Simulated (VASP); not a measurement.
MgTl, 2 atoms in the cell. The structure is cubic, space group Pm-3m (No. 221). Conventional cell: a = 3.696 Å, b = 3.696 Å, c = 3.696 Å, α = 90.00°, β = 90.00°, γ = 90.00°. Within 4.2 Å of Mg (site symmetry m-3m) lie 8 Tl at 3.20 Å and 6 Mg at 3.70 Å. Tl (site symmetry m-3m) has 8 Mg at 3.20 Å and 6 Tl at 3.70 Å within 4.2 Å. 

- Program: VASP 6.6.1
- Task: vibrations by perturbation theory
- Functional: PBE
- Potentials or basis: VASP PAW PBE potentials, release 64 (Mg, Tl_d)
- Cutoff: 520 eV
- k mesh: 12 × 12 × 12
- Occupations: fermi-dirac, width 0.15 eV
- Spin: no spin polarisation
- Dipole correction: no
- Further INCAR settings: ALGO = Normal; EDIFF = 1e-08; NBANDS = 14; IBRION = 8; NSW = 1

Potentials or basis: VASP PAW PBE potentials, release 64 (Mg, Tl_d).

Run with:

```sh
$ cat potpaw_PBE.64/Mg/POTCAR potpaw_PBE.64/Tl_d/POTCAR > POTCAR
$ mpirun -np 1 vasp_std > vasp.out
```

Hardware: 1 thread of Intel(R) Xeon(R) Platinum 8488C (Sapphire Rapids), on a shared host.

**Question.** How long does it take, and how much memory?

**Answer.** Wall time 2.8 min on 1 thread of Intel(R) Xeon(R) Platinum 8488C (Sapphire Rapids), with other jobs on the host, peak memory 0.42 GiB. Counts: scf iterations 35, k points 84.
